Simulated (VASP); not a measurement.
# AlCo (rocksalt type) (Fm-3m) in VASP: further runs

AlCo (rocksalt type) is run at these levels: PBE; tasks: relaxation of cell and atoms, single point.

Everything below comes from runs of VASP 6.6.1. Logs are shortened: lines on timing, memory, paths and dates and some standing lists are left out, and cuts for length are marked.

**1. The cell of the first run**

Symmetry: Fm-3m, No. 225, cubic system. The conventional cell has a = 4.828 Å, b = 4.828 Å, c = 4.828 Å, α = 90.00°, β = 90.00°, γ = 90.00°. Co (site symmetry m-3m) has 6 Al at 2.41 Å within 3.2 Å. Within 3.2 Å of Al (site symmetry m-3m) lie 6 Co at 2.41 Å.

**2. Relaxation of cell and atoms, PBE**

The input, INCAR:

```
ALGO     = Normal         # electronic algorithm
EDIFF    = 1E-6           # SCF threshold, eV
EDIFFG   = -0.005         # ionic threshold
ENCUT    = 600            # plane-wave cutoff, eV
GGA      = PE             # functional
IBRION   = 2              # ionic algorithm
ISIF     = 3              # what is computed and relaxed
ISMEAR   = -1             # smearing method
LASPH    = True           # aspherical terms in the spheres
LCHARG   = False          # write CHGCAR
LREAL    = False          # projectors in reciprocal space
LWAVE    = False          # write WAVECAR
NELM     = 60             # most SCF steps
NSW      = 60             # ionic steps
PREC     = Accurate       # precision mode
SIGMA    = 0.05           # smearing width, eV
```

The input, KPOINTS:

```
k-points
0
Gamma
  15 15 15
```

The input, POSCAR:

```
AlCo
1.0
    0.0000000000      2.4137972614      2.4137972614
    2.4137972614      0.0000000000      2.4137972614
    2.4137972614      2.4137972614      0.0000000000
Co Al
1 1
Direct
    0.0000000000      0.0000000000      0.0000000000
    0.5000000000      0.5000000000      0.5000000000
```

Potentials or basis: VASP PAW PBE potentials, release 64 (Co, Al).

Launch:

```sh
$ cat potpaw_PBE.64/Co/POTCAR potpaw_PBE.64/Al/POTCAR > POTCAR
$ mpirun -np 1 vasp_std > vasp.out
```

OUTCAR:

```text
EDIFF = 1E-6
   EDIFFG = -0.005
   ENCUT = 600
   GGA = PE
   IBRION = 2
   ISIF = 3
   ISMEAR = -1
   LASPH = True
   LREAL = False
   NELM = 60
   NSW = 60
   PREC = Accurate

 ion  position               nearest neighbor table
   1  0.000  0.000  0.000-   2 2.41   2 2.41   2 2.41   2 2.41   2 2.41   2 2.41
   2  0.500  0.500  0.500-   1 2.41   1 2.41   1 2.41   1 2.41   1 2.41   1 2.41

  LATTYP: Found a face centered cubic cell.
 ALAT       =     4.8275945228

  Lattice vectors:

 A1 = (   0.0000000000,   2.4137972614,   2.4137972614)
 A2 = (   2.4137972614,   0.0000000000,   2.4137972614)
 A3 = (   2.4137972614,   2.4137972614,   0.0000000000)

Analysis of symmetry for initial positions (statically):
=====================================================================
 Subroutine PRICEL returns:
 Original cell was already a primitive cell.

 Routine SETGRP: Setting up the symmetry group for a
 face centered cubic supercell.

 Subroutine GETGRP returns: Found 48 space group operations
 (whereof 48 operations were pure point group operations)
 out of a pool of 48 trial point group operations.

The static configuration has the point symmetry O_h .

Analysis of symmetry for dynamics (positions and initial velocities):
=====================================================================
 Subroutine PRICEL returns:
 Original cell was already a primitive cell.

 Routine SETGRP: Setting up the symmetry group for a
 face centered cubic supercell.

 Subroutine GETGRP returns: Found 48 space group operations
 (whereof 48 operations were pure point group operations)
 out of a pool of 48 trial point group operations.

The dynamic configuration has the point symmetry O_h .

 Subroutine INISYM returns: Found 48 space group operations
 (whereof 48 operations are pure point group operations),
 and found     1 'primitive' translations

----------------------------------------------------------------------------------------

                                     Primitive cell

  volume of cell :      28.1276

  direct lattice vectors                    reciprocal lattice vectors
     0.000000000  2.413797261  2.413797261    -0.207142500  0.207142500  0.207142500
     2.413797261  0.000000000  2.413797261     0.207142500 -0.207142500  0.207142500
     2.413797261  2.413797261  0.000000000     0.207142500  0.207142500 -0.207142500

  length of vectors
     3.413624824  3.413624824  3.413624824     0.358781335  0.358781335  0.358781335
[... 98 lines left out ...]
   IALGO  =     38    algorithm
   IMIX   =      4    mixing-type and parameters
     AMIX     =   0.40;   BMIX     =  1.00
     AMIX_MAG =   1.60;   BMIX_MAG =  1.00
  volume/ion in A,a.u.               =      14.06        94.91
  Fermi-wavevector in a.u.,A,eV,Ry     =   1.232417  2.328931 20.665242  1.518852
  Thomas-Fermi vector in A             =   2.367188
   LORBIT       =      0    0 simple, 1 ext, 2 COOP (PROOUT), +10 PAW based schemes
   GGA     = PE    functional components
   LHFCALC =     F    Hartree Fock is set to
   AEXX    =    0.0000 exact exchange contribution
   IVDW    =     0    specifies the selected vdW correction
   LEPSILON=     F    determine dielectric tensor
   LRPA    =     F    only Hartree local field effects (RPA)
 conjugate gradient relaxation of ions
 non-spin polarized calculation
  energy-cutoff  :      600.00
  volume of cell :       28.13
 maximum number of plane-waves:       955
   NGX = 13   NGY = 13   NGZ = 13

--------------------------------------- Ionic step        1  -------------------------------------------

 number of electron      12.0000003 magnetization

 Free energy of the ion-electron system (eV)
  ---------------------------------------------------
  ext. energy  EPLUGINS =         0.00000000
  ---------------------------------------------------
  free energy    TOTEN  =       -10.33165359 eV

  energy without entropy =      -10.31852657  energy(sigma->0) =      -10.32509008

------------------------ aborting loop because EDIFF is reached ----------------------------------------

  FORCE on cell =-STRESS in cart. coord.  units (eV):
  Direction    XX          YY          ZZ          XY          YZ          ZX
  --------------------------------------------------------------------------------------
  -------------------------------------------------------------------------------------
  Total       -0.5057653     -0.5057653     -0.5057653      0.0000000     -0.0000000      0.0000000
  in kB      -28.8089370    -28.8089370    -28.8089370      0.0000000     -0.0000000      0.0000000
  external PRESSURE =     -28.8089370 kB  Pullay stress =       0.0000000 kB
[... 59 lines left out ...]
--------------------------------------- Ionic step        3  -------------------------------------------

 number of electron      12.0000004 magnetization

 Free energy of the ion-electron system (eV)
  ---------------------------------------------------
  ext. energy  EPLUGINS =         0.00000000
  ---------------------------------------------------
  free energy    TOTEN  =       -10.33802269 eV

  energy without entropy =      -10.32558434  energy(sigma->0) =      -10.33180352

 E-fermi :   8.3074     XC(G=0): -11.3801

 val. band max:        8.2944925080   @ k =  -0.4000   0.3333   0.0667
 cond. band min:       8.3114508984   @ k =  -0.3333   0.4667   0.2000
 fundamental gap:      0.0169583904
 Fermi energy:         8.3074073687

 k-point     1 :       0.0000    0.0000    0.0000
  band No.  band energies     occupation
      1      -1.4482      2.00000
      2       6.9005      2.00000
      3       6.9005      2.00000
      4       6.9005      2.00000
      5       7.0433      2.00000
      6       7.0433      2.00000
      7      15.5928      0.00000
      8      15.5928      0.00000
      9      15.5928      0.00000
     10      19.4908      0.00000
[... 287 lines left out ...]
 k-point    24 :       0.2000    0.1333    0.0000
  band No.  band energies     occupation
      1      -0.6545      2.00000
      2       6.5952      2.00000
      3       6.6594      2.00000
      4       6.9733      2.00000
      5       7.0740      2.00000
      6       7.1995      2.00000
      7      13.2116      0.00000
      8      13.9210      0.00000
      9      15.5845      0.00000
     10      17.4094      0.00000

 [... further k-points ...]

------------------------ aborting loop because EDIFF is reached ----------------------------------------

  FORCE on cell =-STRESS in cart. coord.  units (eV):
  Direction    XX          YY          ZZ          XY          YZ          ZX
  --------------------------------------------------------------------------------------
  -------------------------------------------------------------------------------------
  Total       -0.0057397     -0.0057397     -0.0057397      0.0000000      0.0000000     -0.0000000
  in kB       -0.3352132     -0.3352132     -0.3352132      0.0000000      0.0000000     -0.0000000
  external PRESSURE =      -0.3352132 kB  Pullay stress =       0.0000000 kB
[... 17 lines left out ...]
  FREE ENERGIE OF THE ION-ELECTRON SYSTEM (eV)
  ---------------------------------------------------
  free  energy   TOTEN  =       -10.3380226872 eV

  energy  without entropy=      -10.3255843449  energy(sigma->0) =      -10.33180352

 reached required accuracy - stopping structural energy minimisation
```

Wall time 2.5 min (1 thread of AMD EPYC 7R13, shared host); peak memory 0.17 GiB.

What came out:

```
Free energy                           : -10.3380 eV
Relaxed volume                        : 13.72 Å³/atom
Relaxed cell                          : a = 3.385 Å, b = 3.385 Å, c = 3.385 Å, α = 60.00°, β = 60.00°, γ = 60.00°
Space group after relaxing (to 0.1 Å) : Fm-3m (No. 225)
Energy gained by relaxing             : 3.2 meV/atom
Ionic steps                           : 3
Pressure after relaxing               : 0.0 GPa
Band gap on the k mesh                : zero (bands 6 and 7 overlap by 0.10 eV)
```

Step by step:
```csv
step,energy change (eV),largest force (eV/Å),pressure (GPa),volume (Å³)
1,0.0000,0.0000,-2.88,28.13
2,-0.0049,0.0000,1.54,27.11
3,-0.0064,0.0000,-0.03,27.43
```

Final structure:
```yaml
crystal:
  lattice:
    - [0.00000, 2.39377, 2.39377]
    - [2.39377, 0.00000, 2.39377]
    - [2.39377, 2.39377, 0.00000]
  atoms:
    - { symbol: Co, position: [0.00000, 0.00000, 0.00000] }
    - { symbol: Al, position: [0.50000, 0.50000, 0.50000] }
```

Levels at points of the mesh, in eV from the Fermi level:
```csv
k point,band 2,band 3,band 4,band 5,band 6,band 7,band 8,band 9,band 10
"(0.00, 0.00, 0.00)",-1.41,-1.41,-1.41,-1.26,-1.26,7.29,7.29,7.29,11.18
```

Caveat: the run has no spin polarisation. Spin polarisation is off, so any magnetic state and its effect on volume and gap are missing.

**3. Single point, PBE (7.55 Å³/atom)**

This run uses another cell than the first one, of 7.55 Å³/atom.

The input, INCAR:

```
SYSTEM = AlCo
PREC = Accurate
ENCUT = 520
EDIFF = 1E-6
ISMEAR = -1
SIGMA = 0.05
LREAL = .FALSE.
LASPH = .TRUE.
NELM = 80
ALGO = Normal
ISIF = 2
LWAVE = .FALSE.
LCHARG = .FALSE.
GGA = PE
NBANDS = 13
```

The input, KPOINTS:

```
regular mesh
0
G
  15 15 15
  0 0 0
```

The input, POSCAR:

```
AlCo
1.0
    0.0000000000      1.9617490382      1.9617490382
    1.9617490382      0.0000000000      1.9617490382
    1.9617490382      1.9617490382      0.0000000000
Co Al
1 1
Direct
    0.0000000000      0.0000000000      0.0000000000
    0.5000000000      0.5000000000      0.5000000000
```

Potentials or basis: VASP PAW PBE potentials, release 64 (Co, Al).

Launch:

```sh
$ cat potpaw_PBE.64/Co/POTCAR potpaw_PBE.64/Al/POTCAR > POTCAR
$ mpirun -np 1 vasp_std > vasp.out
```

Run time: 27 s. Hardware: 1 thread of Intel Xeon 8259CL, shared host; peak memory 0.16 GiB.

It converged, with:

| Property | Result |
| --- | --- |
| Free energy | -4.6453 eV |
| Pressure | 245.5 GPa |
| Band gap on the k mesh | zero (bands 6 and 7 overlap by 0.16 eV) |

Levels at points of the mesh, in eV from the Fermi level:
| k point | band 2 | band 3 | band 4 | band 5 | band 6 | band 7 | band 8 | band 9 | band 10 | band 11 |
| --- | --- | --- | --- | --- | --- | --- | --- | --- | --- | --- |
| (0.00, 0.00, 0.00) | -4.20 | -4.20 | -4.20 | -3.55 | -3.55 | 12.37 | 12.56 | 12.56 | 12.56 | 14.88 |

Caveat: the cell stands under pressure; the run has no spin polarisation.

**4. Single point, PBE (7.55 Å³/atom)**

This run uses another cell than the first one, of 7.55 Å³/atom.

The input, INCAR:

```
PREC = Accurate
ENCUT = 520
EDIFF = 1E-6
ISMEAR = -1
SIGMA = 0.05
LREAL = False
LASPH = True
NELM = 60
ALGO = Normal
ISIF = 2
LWAVE = False
LCHARG = True
GGA = PE
LELF = True
LVHAR = True
NBANDS = 13
```

The input, KPOINTS:

```
Automatic mesh
0
Gamma
  15 15 15
```

POSCAR is that of step 3.

Launch:

```sh
$ cat potpaw_PBE.64/Co/POTCAR potpaw_PBE.64/Al/POTCAR > POTCAR
$ mpirun -np 1 vasp_std > vasp.out
```

Wall time 31 s (1 thread of Intel Xeon 8259CL, shared host); peak memory 0.16 GiB.

It converged, with:

```
Free energy            : -4.6453 eV
Pressure               : 245.5 GPa
Band gap on the k mesh : zero (bands 6 and 7 overlap by 0.16 eV)
```

Levels at points of the mesh, in eV from the Fermi level:
```csv
k point,band 3,band 4,band 5,band 6,band 7,band 8,band 9,band 10
"(0.00, 0.00, 0.00)",-4.20,-4.20,-3.55,-3.55,12.37,12.56,12.56,12.56
```

Caveat: the cell stands under pressure; the run has no spin polarisation.

**5. Single point, PBE (8.79 Å³/atom)**

This run uses another cell than the first one, of 8.79 Å³/atom.

The input, INCAR:

```
SYSTEM = AlCo
PREC = Accurate ; ENCUT = 520
EDIFF = 1E-7 ; ISMEAR = -1
SIGMA = 0.05 ; LREAL = .FALSE.
LASPH = .TRUE. ; NELM = 60
ALGO = Normal ; ISIF = 2
LWAVE = .FALSE. ; LCHARG = .FALSE.
GGA = PE ; NBANDS = 13
```

The input, KPOINTS:

```
regular mesh
0
G
  15 15 15
  0 0 0
```

The input, POSCAR:

```
AlCo
1.0
    0.0000000000      2.0633958046      2.0633958046
    2.0633958046      0.0000000000      2.0633958046
    2.0633958046      2.0633958046      0.0000000000
Co Al
1 1
Direct
    0.0000000000      0.0000000000      0.0000000000
    0.5000000000      0.5000000000      0.5000000000
```

Launch:

```sh
$ cat potpaw_PBE.64/Co/POTCAR potpaw_PBE.64/Al/POTCAR > POTCAR
$ mpirun -np 1 vasp_std > vasp.out
```

Run time: 46 s. Hardware: 1 thread of Intel Xeon 8259CL, shared host; peak memory 0.16 GiB.

The run converged. Its results:

- Free energy: -7.4945 eV
- Pressure: 135.0 GPa
- Band gap on the k mesh: zero (bands 6 and 7 overlap by 0.15 eV)

Levels at points of the mesh, in eV from the Fermi level:
| k point | band 4 | band 5 | band 6 | band 7 | band 8 | band 9 |
| --- | --- | --- | --- | --- | --- | --- |
| (0.00, 0.00, 0.00) | -3.19 | -2.72 | -2.72 | 10.97 | 10.97 | 10.97 |

Caveat: the cell stands under pressure; the run has no spin polarisation. Spin polarisation is off, so any magnetic state and its effect on volume and gap are missing.

**6. Single point, PBE (9.88 Å³/atom)**

This run uses another cell than the first one, of 9.88 Å³/atom.

The input, INCAR:

```
PREC = Accurate ; ENCUT = 520
EDIFF = 1E-6 ; ISMEAR = -1
SIGMA = 0.05 ; LREAL = F
LASPH = T ; NELM = 100
ALGO = Normal ; ISIF = 2
LWAVE = F ; LCHARG = F
GGA = PE ; NBANDS = 13
```

The input, KPOINTS:

```
regular mesh
0
Gamma
  15 15 15
```

The input, POSCAR:

```
AlCo
1.0
    0.0000000000      2.1460181168      2.1460181168
    2.1460181168      0.0000000000      2.1460181168
    2.1460181168      2.1460181168      0.0000000000
Co Al
1 1
Direct
    0.0000000000      0.0000000000      0.0000000000
    0.5000000000      0.5000000000      0.5000000000
```

Potentials or basis: VASP PAW PBE potentials, release 64 (Co, Al).

Launch:

```sh
$ cat potpaw_PBE.64/Co/POTCAR potpaw_PBE.64/Al/POTCAR > POTCAR
$ mpirun -np 1 vasp_std > vasp.out
```

Wall time 52 s (1 thread of Intel Xeon 8259CL, shared host); peak memory 0.16 GiB.

Results (log left out):

```yaml
Free_energy: -8.9237 eV
Pressure: 78.0 GPa
Band_gap_on_the_k_mesh: zero (bands 6 and 7 overlap by 0.13 eV)
```

Levels at points of the mesh, in eV from the Fermi level:
```
           k point  band 4  band 5  band 6  band 7  band 8  band 9
(0.00, 0.00, 0.00)   -2.57   -2.21   -2.21    9.85    9.85    9.85
```

Caveat: the cell stands under pressure; the run has no spin polarisation.

**7. Summary**

```tsv
task	cell	cutoff (eV)	gap on the mesh (eV)	pressure (GPa)
relaxation of cell and atoms	relaxed from a = 3.414 Å, angles 60.0°, 2 atoms	600	none	0.0
single point	a = 2.774 Å, angles 60.0°, 2 atoms	520	none	245.5
single point	a = 2.918 Å, angles 60.0°, 2 atoms	520	none	135.0
single point	a = 3.035 Å, angles 60.0°, 2 atoms	520	none	78.0
```

Alike in all rows: level PBE; potentials or basis VASP PAW PBE potentials, release 64 (Co, Al); no spin polarisation; k mesh 15 × 15 × 15; smearing fermi-dirac 0.05 eV.

Caveats: the run has no spin polarisation; the cell stands under pressure (at least some runs).

Absolute energies hang on the potentials; compare differences alone.
